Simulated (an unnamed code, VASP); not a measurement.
**Two plane-wave programs on WSe2**

POSCAR

```
WSe2
1.0
    3.3144224108      0.0000000000      0.0000000000
   -1.6572112054      2.8703740066      0.0000000000
    0.0000000000      0.0000000000     31.2377754424
W Se
1 2
Direct
    0.3333333333      0.6666666667      0.2881127056
    0.6666666667      0.3333333333      0.3412818173
    0.6666666667      0.3333333333      0.2349435939
```

File INCAR.step1:

```
PREC     = Accurate       # precision mode
ENCUT    = 520            # plane-wave cutoff, eV
ISMEAR   = 0              # smearing method
SIGMA    = 0.01           # smearing width, eV
LREAL    = False          # projectors in reciprocal space
LASPH    = True           # aspherical terms in the spheres
NELM     = 100            # most SCF steps
LDIPOL   = True         
IDIPOL   = 3            
DIPOL    = 0.5 0.5 0.288
NBANDS   = 20             # bands
GGA      = PE             # functional
ALGO     = Normal         # electronic algorithm
EDIFF    = 1E-4           # SCF threshold, eV
LWAVE    = True           # write WAVECAR
LCHARG   = False          # write CHGCAR
```

File INCAR.step2:

```
PREC     = Accurate       # precision mode
ENCUT    = 520            # plane-wave cutoff, eV
EDIFF    = 1E-6           # SCF threshold, eV
ISMEAR   = 0              # smearing method
SIGMA    = 0.01           # smearing width, eV
LREAL    = False          # projectors in reciprocal space
LASPH    = True           # aspherical terms in the spheres
NELM     = 100            # most SCF steps
ALGO     = Normal         # electronic algorithm
ISIF     = 2              # what is computed and relaxed
LWAVE    = False          # write WAVECAR
LCHARG   = False          # write CHGCAR
LDIPOL   = True         
IDIPOL   = 3            
DIPOL    = 0.5 0.5 0.288
METAGGA  = R2SCAN         # meta-GGA
LMIXTAU  = True         
NBANDS   = 20             # bands
ISTART   = 1
```

KPOINTS

```
regular mesh
0
Gamma
  12 12 1
```

Input for the unnamed code:

```yaml
crystal:
  lattice:
    - [3.3144224108, 0.0, 0.0]
    - [-1.6572112054, 2.8703740066, 0.0]
    - [0.0, 0.0, 31.2377754424]
  atoms:
    - { symbol: W, position: [0.3333333333, 0.6666666667, 0.2881127056] }
    - { symbol: Se, position: [0.6666666667, 0.3333333333, 0.3412818173] }
    - { symbol: Se, position: [0.6666666667, 0.3333333333, 0.2349435939] }
  periodic: [true, true, false]
kpoints:
  mp_grid: { grid: [12, 12, 1] }
  band_path:
    path: [[0.0, 0.0, 0.0], [0.5, 0.0, 0.0], [0.3333333333, 0.3333333333, 0.0]]
    npoints: 1
hamiltonian:
  xc: r2scan
scf:
  occupations: { method: fixed }
  n_extra_bands: 4
output:
  forces: true
  stress: true
  eigenvalues: true
```

Alike in both runs: task single point; functional r2SCAN; k mesh 12 × 12 × 1; no spin polarisation.

|  | VASP | unnamed code |
| --- | --- | --- |
| version | VASP 6.6.1 | unnamed code |
| potentials or method | VASP PAW PBE potentials, release 64 (W_sv, Se) | plane waves, PAW |
| plane-wave cutoff (eV) | 520 | 500 |
| occupations | gaussian, width 0.01 eV | fixed |
| valence electrons in the cell | 26 | 46 |

```csv
,VASP,unnamed code,unnamed code less VASP
gap on the k mesh at the Fermi level (eV),1.64,1.64,+0.002
rms of the force components (eV/Å),0.021,0.000,-0.0210
```

VASP's potentials were made for PBE, not for r2SCAN. Atom by atom the forces differ by 0.021 eV/Å (rms over components). VASP's potentials hold 26 valence electrons a cell and the unnamed code's 46, so a difference there can come from the potentials and not from the codes.

Spin-orbit coupling is off throughout.

Time and hardware:

- unnamed code: 25 s of wall time on 2 threads of an Arm Neoverse V1, started by `dft run input.yaml --threads 2 --pin off --max-ram 2764MiB --backend cpu --events-out ev --progress --plain --runs-dir out`.

Each time is that of a single run on a host shared with other jobs, which can slow it. A run may also have computed things that aren't shown. The unnamed code was a development build.
